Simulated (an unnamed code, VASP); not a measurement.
## TiS2: VASP beside the unnamed code

The input INCAR:

```
SYSTEM = TiS2
PREC     = Accurate       ! precision mode
ENCUT    = 400            ! plane-wave cutoff, eV
EDIFF    = 1E-6           ! SCF threshold, eV
ISMEAR   = 0              ! smearing method
SIGMA    = 0.04           ! smearing width, eV
LREAL    = .False.        ! projectors in reciprocal space
LASPH    = .True.         ! aspherical terms in the spheres
NELM     = 120            ! most SCF steps
ALGO     = Normal         ! electronic algorithm
ISIF     = 2              ! what is computed and relaxed
LWAVE    = .False.        ! write WAVECAR
LCHARG   = .False.        ! write CHGCAR
LDIPOL   = .True.       
IDIPOL   = 3            
DIPOL    = 0.5 0.5 0.358
GGA      = PE             ! functional
IVDW     = 12             ! dispersion correction
NBANDS   = 19             ! bands
GGA_COMPAT= .False.      
NELMDL   = -8
```

KPOINTS

```
Automatic mesh
0
Gamma
  12 12 1
  0 0 0
```

File POSCAR:

```
TiS2
1.0
    3.3300417331      0.0000000000      0.0000000000
   -1.6650208666      2.8839007365      0.0000000000
    0.0000000000      0.0000000000     25.6600000000
S Ti
2 1
Direct
    0.3333333333      0.6666666667      0.3017041806
    0.6666666667      0.3333333333      0.4143952909
    0.0000000000      0.0000000000      0.3580944137
```

Input for the unnamed code:

```yaml
crystal:
  lattice:
    - [3.3300417331, 0.0, 0.0]
    - [-1.6650208666, 2.8839007365, 0.0]
    - [0.0, 0.0, 25.66]
  atoms:
    - { symbol: S, position: [0.3333333333, 0.6666666667, 0.3017041806] }
    - { symbol: Ti, position: [0.0, 0.0, 0.3580944137] }
    - { symbol: S, position: [0.6666666667, 0.3333333333, 0.4143952909] }
basis:
  ecutwfc: 420
kpoints:
  mp_grid: { grid: [12, 12, 1] }
hamiltonian:
  xc: pbe
  dispersion: d3bj
  pseudopotentials: { kind: paw, paw: { folder: soft_1 } }
scf:
  occupations: { method: gaussian, width: 0.04 }
  n_extra_bands: 7
  max_iter: 160
output:
  forces: true
  eigenvalues: true
  write_density: true
  write_potential: true
  elf: true
  volumetric_format: npy
efield:
  axis: 3
  dipole_correction: true
```

Alike in both runs: task single point; functional PBE; dispersion D3(BJ); k mesh 12 × 12 × 1; occupations gaussian, width 0.04 eV; no spin polarisation.

|  | VASP | unnamed code |
| --- | --- | --- |
| version | VASP 6.6.1 | unnamed code |
| potentials or method | VASP PAW PBE potentials, release 64 (S, Ti_sv), cutoff 400 eV | scalar-relativistic, plane waves, PAW |
| valence electrons in the cell | 24 | 24 |

The unnamed code gave:

* gap on the k mesh at the Fermi level (eV): none
* rms of the force components (eV/Å): 0.014

Task: Which values does VASP return?

Result: gap on the k mesh at the Fermi level (eV): none; rms of the force components (eV/Å): 0.020.

A gap of «none» marks a metal or a gap that the smearing closes. The unnamed code's warnings: xc potential rough in thin density.

Time and hardware:

|  | VASP | unnamed code |
| --- | --- | --- |
| wall time | not given | 9.6 s |
| run on | 1 core | 2 threads |
| processor | Intel Xeon Platinum 8375C (Ice Lake) | Intel Xeon Platinum 8259CL (Skylake/Cascade Lake) |
| launch command | `mpirun -np 1 vasp_std > vasp.out` | `dft run input.yaml --threads 2 --pin off --max-ram 5120MiB --backend cpu --events-out ev --progress --plain --runs-dir out` |

Each run was timed once on a shared host, so it is rough. A time includes anything else that the run computed. The unnamed code was a development build.
